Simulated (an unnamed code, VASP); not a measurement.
## Two plane-wave programs on AlN

The input INCAR:

```
PREC     = Accurate       # precision mode
ENCUT    = 600            # plane-wave cutoff, eV
EDIFF    = 1E-6           # SCF threshold, eV
ISMEAR   = 0              # smearing method
SIGMA    = 0.02           # smearing width, eV
LREAL    = False          # projectors in reciprocal space
LASPH    = True           # aspherical terms in the spheres
NELM     = 120            # most SCF steps
ALGO     = Normal         # electronic algorithm
ISIF     = 2              # what is computed and relaxed
LWAVE    = False          # write WAVECAR
LCHARG   = True           # write CHGCAR
LELF     = True           # ELF
LVHAR    = True         
NBANDS   = 11             # bands
GGA_COMPAT= False
```

Contents of KPOINTS:

```
Automatic mesh
0
Gamma
  10 10 10
```

The input POSCAR:

```
AlN
1.0
    0.0000000000      2.1710505070      2.1710505070
    2.1710505070      0.0000000000      2.1710505070
    2.1710505070      2.1710505070      0.0000000000
Al N
1 1
Direct
    0.0000000000      0.0000000000      0.0000000000
    0.2500000000      0.2500000000      0.2500000000
```

Input for the unnamed code:

```yaml
crystal:
  lattice:
    - [0.0, 2.171050507, 2.171050507]
    - [2.171050507, 0.0, 2.171050507]
    - [2.171050507, 2.171050507, 0.0]
  atoms:
    - { symbol: Al, position: [0.0, 0.0, 0.0] }
    - { symbol: "N", position: [0.25, 0.25, 0.25] }
basis:
  ecutwfc: 420
kpoints:
  mp_grid: { grid: [10, 10, 10] }
  band_path:
    path:
      - [[0.0, 0.0, 0.0], [-0.5, -0.5, 0.0], [-0.375, -0.375, 0.25]]
      - [[-0.375, 0.0, 0.375], [0.0, 0.0, 0.0], [0.0, 0.0, 0.5], [-0.5, -0.25, 0.25], [-0.5, -0.5, 0.0]]
    npoints: 10
hamiltonian:
  xc: lda
  pseudopotentials: { kind: paw, paw: { folder: soft_1 } }
scf:
  occupations: { method: gaussian, width: 0.02 }
  n_extra_bands: 7
output:
  forces: true
  stress: true
  eigenvalues: true
```

Alike in both runs: task single point; functional LDA; k mesh 10 × 10 × 10; occupations gaussian, width 0.02 eV; no spin polarisation.

|  | VASP | unnamed code |
| --- | --- | --- |
| version | VASP 6.6.1 | unnamed code |
| potentials or method | VASP PAW LDA potentials, release 64 (Al, N), cutoff 600 eV | scalar-relativistic, plane waves, PAW |
| valence electrons in the cell | 8 | 8 |

```csv
,VASP,unnamed code,unnamed code less VASP
gap on the k mesh at the Fermi level (eV),3.23,3.25,+0.019
least direct gap on the mesh (eV),4.39,4.39,-0.008
pressure (GPa),0.6,0.0,-0.57
```

LDA's correlation is that of Perdew and Zunger in VASP and of Perdew and Wang (1992) in the unnamed code.

Run times:

- unnamed code: 0.64 s of wall time on 2 threads of an Intel Xeon 6975P-C (Granite Rapids), started by `dft run input.yaml --threads 2 --pin off --max-ram 6144MiB --backend cpu --events-out ev --progress --plain --runs-dir out`.

Each run was timed once on a shared host, so it is rough. A run may also have computed things that aren't shown. The unnamed code was a development build.
